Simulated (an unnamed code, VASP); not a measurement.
CsIr2: VASP beside the unnamed code

```
CELL_PARAMETERS angstrom
0.00000 4.00600 4.00600
4.00600 0.00000 4.00600
4.00600 4.00600 0.00000
ATOMIC_POSITIONS crystal
Cs 0.50000 0.50000 0.50000
Cs 0.75000 0.75000 0.75000
Ir 0.12500 0.12500 0.12500
Ir 0.62500 0.12500 0.12500
Ir 0.12500 0.12500 0.62500
Ir 0.12500 0.62500 0.12500
```

Alike in both runs: functional PBE; k mesh 8 × 8 × 8; occupations gaussian, width 0.1 eV; no spin polarisation.

The unnamed code relaxed the structure, and its values are those at the end. VASP's run is a single point on that final structure, the one shown.

```csv
,VASP,unnamed code
version,VASP 6.6.1,unnamed code
potentials or method,"VASP PAW PBE potentials, release 64 (Cs_sv, Ir)","scalar-relativistic, plane waves, PAW"
plane-wave cutoff (eV),520,420
valence electrons in the cell,54,86
```

```tsv
	VASP	unnamed code	unnamed code less VASP
gap on the k mesh at the Fermi level (eV)	none	none	-
pressure (GPa)	0.7	0.0	-0.66
```

A gap of «none» marks a metal or a gap that the smearing closes. VASP's potentials hold 54 valence electrons a cell and the unnamed code's 86, so a difference there can come from the potentials and not from the codes.

Spin-orbit coupling is off throughout.

Cost of the runs:

- unnamed code: 44 s of wall time on 1 thread of an Arm Neoverse V2, started by `dft run input.yaml --threads 1 --pin off --max-ram 2560MiB --backend cpu --events-out ev --progress --plain --runs-dir out`.

Each time is that of a single run on a shared host, so it is rough. The unnamed code's time covers its whole relaxation, of 4 steps. The unnamed code was a development build. These times show the scale of the cost.
